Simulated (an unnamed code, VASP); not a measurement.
One calculation of BeTe, two programs

INCAR

```
PREC     = Accurate       # precision mode
ENCUT    = 600            # plane-wave cutoff, eV
EDIFF    = 1E-6           # SCF threshold, eV
ISMEAR   = 0              # smearing method
SIGMA    = 0.02           # smearing width, eV
LREAL    = F              # projectors in reciprocal space
LASPH    = T              # aspherical terms in the spheres
NELM     = 120            # most SCF steps
ALGO     = Normal         # electronic algorithm
ISIF     = 2              # what is computed and relaxed
LWAVE    = F              # write WAVECAR
LCHARG   = F              # write CHGCAR
GGA      = PE             # functional
NBANDS   = 11             # bands
GGA_COMPAT= F
```

KPOINTS

```
regular mesh
0
Gamma
  8 8 8
```

The input POSCAR:

```
BeTe
1.0
    0.0000000000      2.8321709871      2.8321709871
    2.8321709871      0.0000000000      2.8321709871
    2.8321709871      2.8321709871      0.0000000000
Be Te
1 1
Direct
    0.0000000000      0.0000000000      0.0000000000
    0.2500000000      0.2500000000      0.2500000000
```

Input for the unnamed code:

```yaml
crystal:
  lattice:
    - [0.0, 2.8321709871, 2.8321709871]
    - [2.8321709871, 0.0, 2.8321709871]
    - [2.8321709871, 2.8321709871, 0.0]
  atoms:
    - { symbol: Be, position: [0.0, 0.0, 0.0] }
    - { symbol: Te, position: [0.25, 0.25, 0.25] }
basis:
  ecutwfc: 420
kpoints:
  mp_grid: { grid: [8, 8, 8] }
  band_path:
    path:
      - [[0.0, 0.0, 0.0], [-0.5, -0.5, 0.0], [-0.375, -0.375, 0.25]]
      - [[-0.375, 0.0, 0.375], [0.0, 0.0, 0.0], [0.0, 0.0, 0.5], [-0.5, -0.25, 0.25], [-0.5, -0.5, 0.0]]
    npoints: 10
hamiltonian:
  xc: pbe
  pseudopotentials: { kind: paw }
scf:
  occupations: { method: gaussian, width: 0.02 }
  n_extra_bands: 7
output:
  forces: true
  stress: true
  eigenvalues: true
```

Alike in both runs: task single point; functional PBE; k mesh 8 × 8 × 8; occupations gaussian, width 0.02 eV; no spin polarisation.

|  | VASP | unnamed code |
| --- | --- | --- |
| version | VASP 6.6.1 | unnamed code |
| potentials or method | VASP PAW PBE potentials, release 64 (Be, Te) | scalar-relativistic, plane waves, PAW |
| plane-wave cutoff (eV) | 600 | 420 |
| valence electrons in the cell | 8 | 18 |

The unnamed code gave:

```
gap on the k mesh at the Fermi level (eV) : 2.03
least direct gap on the mesh (eV)         : 3.64
pressure (GPa)                            : 0.0
```

Question: What did VASP give for the same quantities?

Answer: gap on the k mesh at the Fermi level (eV): 2.02; least direct gap on the mesh (eV): 3.62; pressure (GPa): 0.1.

VASP's potentials hold 8 valence electrons a cell and the unnamed code's 18, so a difference there can come from the potentials and not from the codes.

Spin-orbit coupling is off throughout.

Run times:

- unnamed code: 3.6 s of wall time on 4 threads of an Intel Xeon at 2.5 GHz (Skylake/Cascade Lake), started by `dft run input.yaml --threads 4 --pin off --max-ram 10240MiB --backend cpu --events-out ev --progress --plain --runs-dir out`.

Each time is that of a single run on a host shared with other jobs, which can slow it. A run may also have computed things that aren't shown. The unnamed code was a development build.
